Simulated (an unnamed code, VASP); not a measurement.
TiB in VASP and in the unnamed code

```
Ti B
1.0
     0.00000    2.10100    2.10100
     2.10100    0.00000    2.10100
     2.10100    2.10100    0.00000
Ti B
1 1
Direct
  0.20500 0.20500 0.20500
  0.04500 0.04500 0.04500
```

Alike in both runs: task electric field gradients; functional r2SCAN; k mesh 12 × 12 × 12; occupations fermi-dirac, width 0.05 eV; no spin polarisation.

|  | VASP | unnamed code |
| --- | --- | --- |
| version | VASP 6.6.1 | unnamed code |
| potentials or method | VASP PAW PBE potentials, release 64 (Ti_sv, B) | PAW with the unnamed code's default frozen-core files, scalar-relativistic |
| plane-wave cutoff (eV) | 520 | 500 |
| valence electrons in the cell | 15 | 15 |

The unnamed code gave:

- gap on the k mesh at the Fermi level (eV): none
- rms of the force components (eV/Å): 25.845

Problem. Estimate VASP's values.

Solution. gap on the k mesh at the Fermi level (eV): none; rms of the force components (eV/Å): 26.583.

VASP's potentials were made for PBE, not for r2SCAN. Atom by atom the forces differ by 0.739 eV/Å (rms over components). A gap of «none» marks a metal or a gap that the smearing closes.

How long it took:

- unnamed code: 16 s of wall time on 1 thread of an Intel Xeon Platinum 8259CL (Skylake/Cascade Lake), started by `dft run input.yaml --threads 1 --pin off --max-ram 2048MiB --backend cpu --events-out ev --progress --plain --runs-dir out`.

Each time is that of a single run on a shared host, so it is rough. A run may also have computed things that aren't shown. The unnamed code was a development build.
